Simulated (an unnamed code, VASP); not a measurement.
## Si4O7: VASP beside the unnamed code

The input INCAR:

```
PREC = Accurate
ENCUT = 520
EDIFF = 1E-6
ISMEAR = 0
SIGMA = 0.05
LREAL = False
LASPH = True
NELM = 60
ALGO = Normal
ISIF = 2
LWAVE = False
LCHARG = False
GGA = PE
NBANDS = 40
```

Contents of KPOINTS:

```
Automatic mesh
0
Gamma
  4 4 4
```

File POSCAR:

```
Si4O7
1.0
    5.0799801732      0.0000000000      0.0000000000
    0.0000000000      5.0799801732      0.0000000000
    0.0000000000      0.0000000000      7.0914769300
Si O
4 7
Direct
    0.2944292339      0.2944292339      0.0000000000
    0.2055707661      0.7944292339      0.2500000000
    0.7055707661      0.7055707661      0.5000000000
    0.7944292339      0.2055707661      0.7500000000
    0.4053663613      0.7409644515      0.4248320116
    0.7590355485      0.9053663613      0.6748320116
    0.5946336387      0.2590355485      0.9248320116
    0.7409644515      0.4053663613      0.5751679884
    1.1923926827      1.1621995705      0.1965904320
    0.2590355485      0.5946336387      0.0751679884
    0.0946336387      0.2409644515      0.8251679884
```

Input for the unnamed code:

```yaml
crystal:
  lattice:
    - [5.0799801732, 0.0, 0.0]
    - [0.0, 5.0799801732, 0.0]
    - [0.0, 0.0, 7.09147693]
  atoms:
    - { symbol: Si, position: [0.2944292339, 0.2944292339, 0.0] }
    - { symbol: Si, position: [0.2055707661, 0.7944292339, 0.25] }
    - { symbol: Si, position: [0.7055707661, 0.7055707661, 0.5] }
    - { symbol: Si, position: [0.7944292339, 0.2055707661, 0.75] }
    - { symbol: O, position: [0.4053663613, 0.7409644515, 0.4248320116] }
    - { symbol: O, position: [0.7590355485, 0.9053663613, 0.6748320116] }
    - { symbol: O, position: [0.5946336387, 0.2590355485, 0.9248320116] }
    - { symbol: O, position: [0.7409644515, 0.4053663613, 0.5751679884] }
    - { symbol: O, position: [1.1923926827, 1.1621995705, 0.196590432] }
    - { symbol: O, position: [0.2590355485, 0.5946336387, 0.0751679884] }
    - { symbol: O, position: [0.0946336387, 0.2409644515, 0.8251679884] }
basis:
  ecutwfc: 420
kpoints:
  mp_grid: { grid: [4, 4, 4] }
hamiltonian:
  xc: pbe
  pseudopotentials: { kind: paw, paw: { folder: soft_1 } }
scf:
  occupations: { method: gaussian, width: 0.05 }
output:
  forces: true
  stress: true
  eigenvalues: true
  write_density: true
  write_potential: true
  elf: true
  volumetric_format: npy
```

Change from the starting cell: O vacancy; atom 9 moved 1.000 of the way to it and +0.450 Å across, host rigid.

Alike in both runs: task single point; functional PBE; k mesh 4 × 4 × 4; occupations gaussian, width 0.05 eV; no spin polarisation.

|  | VASP | unnamed code |
| --- | --- | --- |
| version | VASP 6.6.1 | unnamed code |
| potentials or method | VASP PAW PBE potentials, release 64 (Si, O) | scalar-relativistic, plane waves, PAW |
| plane-wave cutoff (eV) | 520 | 420 |
| valence electrons in the cell | 58 | 58 |

VASP gave:

* gap on the k mesh at the Fermi level (eV): 2.44
* least direct gap on the mesh (eV): 2.47
* pressure (GPa): -2.3
* traceless stress, the component that is largest in VASP (GPa): 3.67
* rms of the force components (eV/Å): 1.221

Question: Estimate the unnamed code's values.

Answer: gap on the k mesh at the Fermi level (eV): 2.44; least direct gap on the mesh (eV): 2.47; pressure (GPa): -2.4; traceless stress, the component that is largest in VASP (GPa): 3.62; rms of the force components (eV/Å): 1.213.

Atom by atom the forces differ by 0.022 eV/Å (rms over components). The functional is the same, so the differences come from potentials, cutoffs and numerics.

Time and hardware:

|  | VASP | unnamed code |
| --- | --- | --- |
| wall time | not given | 5.7 s |
| run on | 1 core | 4 threads |
| processor | Intel Xeon Platinum 8275CL (Skylake/Cascade Lake) | Intel Xeon Platinum 8488C (Sapphire Rapids) |
| launch command | `mpirun -np 1 vasp_std > vasp.out` | `dft run input.yaml --threads 4 --pin off --max-ram 8192MiB --backend cpu --events-out ev --progress --plain --runs-dir out` |

Each time is that of a single run on a host shared with other jobs, which can slow it. A time includes anything else that the run computed. The unnamed code was a development build.
